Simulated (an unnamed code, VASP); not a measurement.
# CdSe in VASP and in the unnamed code

Contents of POSCAR:

```
CdSe
1.0
    0.0000000000      2.8152893338      2.8152893338
    2.8152893338      0.0000000000      2.8152893338
    2.8152893338      2.8152893338      0.0000000000
Cd Se
1 1
Direct
    0.0000000000      0.0000000000      0.0000000000
    0.5000000000      0.5000000000      0.5000000000
```

INCAR.step1

```
PREC = Accurate
ENCUT = 520
EDIFF = 1E-5
ISMEAR = -1
SIGMA = 0.05
LREAL = False
LASPH = True
NELM = 60
ALGO = Normal
ISIF = 2
LWAVE = True
LCHARG = False
GGA = PE
NBANDS = 16
```

Contents of INCAR.step2:

```
PREC = Accurate
ENCUT = 520
EDIFF = 1E-6
ISMEAR = -1
SIGMA = 0.05
LREAL = False
LASPH = True
NELM = 60
ALGO = Normal
ISIF = 2
LWAVE = False
LCHARG = False
GGA = PE
LHFCALC = True
AEXX = 0.25
PRECFOCK = Normal
ISTART = 1
NBANDS = 16
```

Contents of KPOINTS:

```
Automatic mesh
0
Gamma
  4 4 4
```

Contents of input.yaml:

```yaml
crystal:
  lattice:
    - [0.0, 2.8152893338, 2.8152893338]
    - [2.8152893338, 0.0, 2.8152893338]
    - [2.8152893338, 2.8152893338, 0.0]
  atoms:
    - { symbol: Cd, position: [0.0, 0.0, 0.0] }
    - { symbol: Se, position: [0.5, 0.5, 0.5] }
hamiltonian:
  xc: pbe0
  pseudopotentials: { kind: paw }
kpoints:
  mp_grid: { grid: [4, 4, 4] }
scf:
  occupations: { method: fermi_dirac, width: 0.05 }
output:
  forces: true
  stress: true
  eigenvalues: true
  write_density: true
  write_potential: true
  elf: true
  volumetric_format: npy
```

Alike in both runs: task single point; functional PBE0; k mesh 4 × 4 × 4; occupations fermi-dirac, width 0.05 eV; no spin polarisation.

```csv
,VASP,unnamed code
version,VASP 6.6.1,unnamed code
potentials or method,"VASP PAW PBE potentials, release 64 (Cd, Se)",unnamed-code PAW
plane-wave cutoff (eV),520,420
valence electrons in the cell,18,36
```

VASP gave:

* gap on the k mesh at the Fermi level (eV): 1.11
* least direct gap on the mesh (eV): 2.70
* pressure (GPa): 2.7

What did the unnamed code give for the same quantities?

gap on the k mesh at the Fermi level (eV): 1.05; least direct gap on the mesh (eV): 2.67; pressure (GPa): 2.6.

VASP's potentials hold 18 valence electrons a cell and the unnamed code's 36, so a difference there can come from the potentials and not from the codes.

The k mesh is coarse, so the values compare programs but aren't converged.

Run times:

- unnamed code: 8.3 s of wall time on 2 threads of an Intel Xeon Platinum 8488C (Sapphire Rapids), started by `dft run input.yaml --threads 2 --pin off --max-ram 5632MiB --backend cpu --events-out ev --progress --plain --runs-dir out`.

Each time is that of a single run on a shared host, so it is rough. A time includes anything else that the run computed. The unnamed code was a development build.
